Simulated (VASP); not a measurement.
# TaAs (I4_1md) in VASP: single point with LDA

Aim: the single point of TaAs with LDA.

Everything below comes from runs of VASP 6.6.1. Logs are shortened: lines on timing, memory, paths and dates and some standing lists are left out, and cuts for length are marked.

## 1. The cell of the first run

It takes space group I4_1md (No. 109, tetragonal). The conventional cell has a = 3.405 Å, b = 3.405 Å, c = 11.509 Å, α = 90.00°, β = 90.00°, γ = 90.00°. Ta (site symmetry 2mm) has 6 As at 2.58 to 2.59 Å and 8 Ta at 3.34 to 3.41 Å within 3.5 Å. As (site symmetry 2mm) has 6 Ta at 2.58 to 2.59 Å and 8 As at 3.34 to 3.41 Å within 3.5 Å.

## 2. Single point, LDA

Input file INCAR:

```
ALGO = Normal ; EDIFF = 1E-6
ENCUT = 510 ; GGA = CA
GGA_COMPAT = False ; ISIF = 2
ISMEAR = 0 ; LASPH = True
LCHARG = False ; LREAL = False
LWAVE = False ; NBANDS = 36
NELM = 120 ; PREC = Accurate
SIGMA = 0.1
```

Input file KPOINTS:

```
k-points
0
Gamma
  18 18 18
```

Input file POSCAR:

```
TaAs
1.0
   -1.7026017550      1.7026017550      5.7545423224
    1.7026017550     -1.7026017550      5.7545423224
    1.7026017550      1.7026017550     -5.7545423224
Ta As
2 2
Direct
    0.5003043960      1.0003043960      0.5000000000
    0.7503043960      0.7503043960      0.0000000000
    0.0822950240      0.5822950240      0.5000000000
    0.3322950240      0.3322950240      0.0000000000
```

Potentials or basis: VASP PAW LDA potentials, release 64 (Ta_sv_GW, As_d).

The run is started by

```
cat potpaw_LDA.64/Ta_sv_GW/POTCAR potpaw_LDA.64/As_d/POTCAR > POTCAR
mpirun -np 1 vasp_std > vasp.out
```

OUTCAR:

```text
EDIFF = 1E-6
   ENCUT = 510
   GGA = CA
   ISIF = 2
   ISMEAR = 0
   LASPH = True
   LREAL = False
   NELM = 120
   PREC = Accurate

 ion  position               nearest neighbor table
   1  0.500  0.000  0.500-   4 2.58   4 2.58   3 2.59   3 2.59   3 2.59   3 2.59
   2  0.750  0.750  0.000-   3 2.58   3 2.58   4 2.59   4 2.59   4 2.59   4 2.59
   3  0.082  0.582  0.500-   2 2.58   2 2.58   1 2.59   1 2.59   1 2.59   1 2.59
   4  0.332  0.332  0.000-   1 2.58   1 2.58   2 2.59   2 2.59   2 2.59   2 2.59

  LATTYP: Found a body centered tetragonal cell.
 ALAT       =     3.4052035100
 C/A-ratio  =     3.3798522206

  Lattice vectors:

 A1 = (  -1.7026017550,   1.7026017550,   5.7545423224)
 A2 = (   1.7026017550,  -1.7026017550,   5.7545423224)
 A3 = (   1.7026017550,   1.7026017550,  -5.7545423224)

Analysis of symmetry for initial positions (statically):
=====================================================================
 Subroutine PRICEL returns:
 Original cell was already a primitive cell.

 Routine SETGRP: Setting up the symmetry group for a
 body centered tetragonal supercell.

 Subroutine GETGRP returns: Found  8 space group operations
 (whereof  4 operations were pure point group operations)
 out of a pool of 16 trial point group operations.

The static configuration has the point symmetry C_2v.
 The point group associated with its full space group is C_4v.

Analysis of symmetry for dynamics (positions and initial velocities):
=====================================================================
 Subroutine PRICEL returns:
 Original cell was already a primitive cell.

 Routine SETGRP: Setting up the symmetry group for a
 body centered tetragonal supercell.

 Subroutine GETGRP returns: Found  8 space group operations
 (whereof  4 operations were pure point group operations)
 out of a pool of 16 trial point group operations.

The dynamic configuration has the point symmetry C_2v.
 The point group associated with its full space group is C_4v.

 Subroutine INISYM returns: Found  8 space group operations
 (whereof  4 operations are pure point group operations),
 and found     1 'primitive' translations

----------------------------------------------------------------------------------------

                                     Primitive cell

  volume of cell :      66.7263

[... 84 lines left out ...]
   ISTART =      0    job   : 0-new  1-cont  2-samecut
   ICHARG =      2    charge: 1-file 2-atom 10-const
   ISPIN  =      1    spin polarized calculation?
   LNONCOLLINEAR =      F non collinear calculations
   LSORBIT =      F    spin-orbit coupling
   LASPH  =      T    aspherical Exc in radial PAW
   ENCUT  =  510.0 eV  37.48 Ry    6.12 a.u.  11.49 11.49 11.49*2*pi/ulx,y,z
   NELM   =    120;   NELMIN=  2; NELMDL= -5     # of ELM steps
   EDIFF  = 0.1E-05   stopping-criterion for ELM
   LREAL  =      F    real-space projection
   EDIFFG = 0.1E-04   stopping-criterion for IOM
   NSW    =      0    number of steps for IOM
   IBRION =     -1    ionic relax: 0-MD 1-quasi-New 2-CG
   NFREE  =      0    steps in history (QN), initial steepest desc. (CG)
   ISIF   =      2    stress and relaxation
   ISYM   =      2    0-nonsym 1-usesym 2-fastsym
   POTIM  = 0.5000    time-step for ionic-motion
   TEBEG  =    0.0;   TEEND  =   0.0 temperature during run
   PSTRESS=    0.0 pullay stress
   NELECT =      56.0000    total number of electrons
   NUPDOWN=      -1.0000    fix difference up-down
   EMIN   =  10.00;   EMAX   =-10.00  energy-range for DOS
   EFERMI =   0.00;   METHOD = LEGACY
   ISMEAR =     0;   SIGMA  =   0.10  broadening in eV -4-tet -1-fermi 0-gaus
   EFERMI_NEDOS =   21; number of points for ismear=-14 and -15
   IALGO  =     38    algorithm
   IMIX   =      4    mixing-type and parameters
     AMIX     =   0.40;   BMIX     =  1.00
     AMIX_MAG =   1.60;   BMIX_MAG =  1.00
  volume/ion in A,a.u.               =      16.68       112.57
  Fermi-wavevector in a.u.,A,eV,Ry     =   1.544206  2.918126 32.444068  2.384572
  Thomas-Fermi vector in A             =   2.649760
   LORBIT       =      0    0 simple, 1 ext, 2 COOP (PROOUT), +10 PAW based schemes
   GGA     = CA    functional components
   LHFCALC =     F    Hartree Fock is set to
   AEXX    =    0.0000 exact exchange contribution
   IVDW    =     0    specifies the selected vdW correction
   LEPSILON=     F    determine dielectric tensor
   LRPA    =     F    only Hartree local field effects (RPA)
 non-spin polarized calculation
 Gauss-broadening in eV      SIGMA  =   0.10
  energy-cutoff  :      510.00
  volume of cell :       66.73
 maximum number of plane-waves:      1763
 NGX is ok and might be reduce to    48

 number of electron      55.9999998 magnetization

 Free energy of the ion-electron system (eV)
  ---------------------------------------------------
  ext. energy  EPLUGINS =         0.00000000
  ---------------------------------------------------
  free energy    TOTEN  =       -43.94962578 eV

  energy without entropy =      -43.94796393  energy(sigma->0) =      -43.94879486

 E-fermi :   8.8489     XC(G=0): -13.0479

 val. band max:        8.8476393067   @ k =  -0.1111  -0.4444   0.1111
 cond. band min:       8.8529466367   @ k =  -0.1667  -0.4444   0.1667
 fundamental gap:      0.0053073300
 Fermi energy:         8.8488873654

 k-point     1 :       0.0000    0.0000    0.0000
  band No.  band energies     occupation
      1     -59.0120      2.00000
      2     -58.9984      2.00000
      3     -26.9547      2.00000
      4     -26.9547      2.00000
      5     -26.9220      2.00000
      6     -26.9182      2.00000
[... 925 lines left out ...]
     35      13.7673      0.00000
     36      14.5484      0.00000

 [... further k-points ...]
[... 5 lines left out ...]
  --------------------------------------------------------------------------------------
  -------------------------------------------------------------------------------------
  Total        0.1546303      0.1546303      0.1092528      0.0000000      0.0000000      0.0000000
  in kB        3.7128575      3.7128575      2.6232900      0.0000000      0.0000000      0.0000000
  external PRESSURE =       3.3496683 kB  Pullay stress =       0.0000000 kB

 VOLUME and BASIS-vectors are now :
 -----------------------------------------------------------------------------
  energy-cutoff  :      510.00
  volume of cell :       66.73
      direct lattice vectors                 reciprocal lattice vectors
    -1.702601755  1.702601755  5.754542322     0.000000000  0.293668204  0.086887883
     1.702601755 -1.702601755  5.754542322     0.293668204  0.000000000  0.086887883
     1.702601755  1.702601755 -5.754542322     0.293668204  0.293668204  0.000000000

 POSITION                                       TOTAL-FORCE (eV/Angst)
 -----------------------------------------------------------------------------------
      0.00000      1.70260      0.00350         0.000000     -0.000000      0.005957
      0.00000      0.00000      8.63532        -0.000000      0.000000      0.005957
      1.70260     -0.00000      0.94714         0.000000     -0.000000     -0.005957
      0.00000      0.00000      3.82441        -0.000000      0.000000     -0.005957
 -----------------------------------------------------------------------------------
    total drift:                               -0.000000     -0.000000     -0.000142

  FREE ENERGIE OF THE ION-ELECTRON SYSTEM (eV)
  ---------------------------------------------------
  free  energy   TOTEN  =       -43.9496257844 eV

  energy  without entropy=      -43.9479639264  energy(sigma->0) =      -43.94879486
```

OSZICAR:

```text
N       E                     dE             d eps       ncg     rms          rms(c)
DAV:   1     0.762600905711E+03    0.76260E+03   -0.25466E+04 52748   0.698E+03
DAV:   2     0.754942004239E+02   -0.68711E+03   -0.66397E+03 43064   0.132E+03
DAV:   3    -0.381098177143E+02   -0.11360E+03   -0.11075E+03 37688   0.237E+02
DAV:   4    -0.472501272626E+02   -0.91403E+01   -0.90309E+01 50504   0.719E+01
DAV:   5    -0.474966451565E+02   -0.24652E+00   -0.24598E+00 49320   0.122E+01    0.875E+01
DAV:   6    -0.441213641588E+02    0.33753E+01   -0.92672E+00 49492   0.214E+01    0.696E+01
DAV:   7    -0.442395277845E+02   -0.11816E+00   -0.38472E+00 49636   0.142E+01    0.262E+01
DAV:   8    -0.439410316251E+02    0.29850E+00   -0.11338E+00 44500   0.155E+01    0.126E+01
DAV:   9    -0.439505342963E+02   -0.95027E-02   -0.10261E-01 46728   0.251E+00    0.747E+00
DAV:  10    -0.439522670012E+02   -0.17327E-02   -0.16105E-02 54504   0.203E+00    0.202E+00
DAV:  11    -0.439497144445E+02    0.25526E-02   -0.67595E-03 55384   0.121E+00    0.250E+00
DAV:  12    -0.439497180035E+02   -0.35590E-05   -0.55182E-04 39904   0.167E-01    0.105E+00
DAV:  13    -0.439496296009E+02    0.88403E-04   -0.23771E-04 52792   0.225E-01    0.434E-01
DAV:  14    -0.439496277016E+02    0.18993E-05   -0.75518E-05 55264   0.120E-01    0.766E-02
DAV:  15    -0.439496261173E+02    0.15843E-05   -0.69165E-06 45544   0.227E-02    0.163E-02
DAV:  16    -0.439496257844E+02    0.33285E-06   -0.96057E-07 21728   0.156E-02
   1 F= -.43949626E+02 E0= -.43948795E+02  d E =-.166186E-02
```

stdout:

```text
POSCAR found type information on POSCAR TaAs
 POSCAR found :  2 types and       4 ions
 scaLAPACK will be used
 LDA part: xc-table for (Slater(with rela. corr.)+CA(PZ))
 , standard interpolation
 POSCAR, INCAR and KPOINTS ok, starting setup
 FFT: planning ... GRIDC
 FFT: planning ... GRID_SOFT
 FFT: planning ... GRID
 WAVECAR not read
 entering main loop
```

Wall time 39 min (1 thread of Intel Xeon Platinum 8488C (Sapphire Rapids), shared host); peak memory 1 GiB.

What came out:

```yaml
Free_energy: -43.9496 eV
Pressure: 0.3 GPa
Largest_force: 0.006 eV/Å
Band_gap_on_the_k_mesh: zero (bands 28 and 29 overlap by 0.05 eV)
```

Forces in eV/Å, atoms in the order of the input:
```
Ta   0.000  0.000  0.006
Ta   0.000  0.000  0.006
As   0.000  0.000 -0.006
As   0.000  0.000 -0.006
```

Stress tensor (GPa, compression positive):
```
0.37 0.00 0.00
0.00 0.37 0.00
0.00 0.00 0.26
```

Levels at points of the mesh, in eV from the Fermi level:
```csv
k point,band 24,band 25,band 26,band 27,band 28,band 29,band 30,band 31,band 32,band 33
"(0.00, 0.00, 0.00)",-2.52,-2.43,-2.00,-1.65,-1.65,0.92,1.64,2.49,3.24,3.24
"(0.50, 0.00, 0.00)",-3.56,-2.53,-2.27,-1.62,-0.21,0.12,1.44,2.39,2.56,3.19
"(0.50, 0.50, 0.00)",-5.18,-3.20,-3.20,-1.08,-1.08,2.93,2.93,3.23,3.23,4.08
"(0.50, 0.50, 0.50)",-2.97,-2.92,-2.92,-0.86,-0.86,1.26,1.26,2.42,2.42,3.33
```

Caveat: spin-orbit coupling is left out, which moves the levels of the heavy elements.
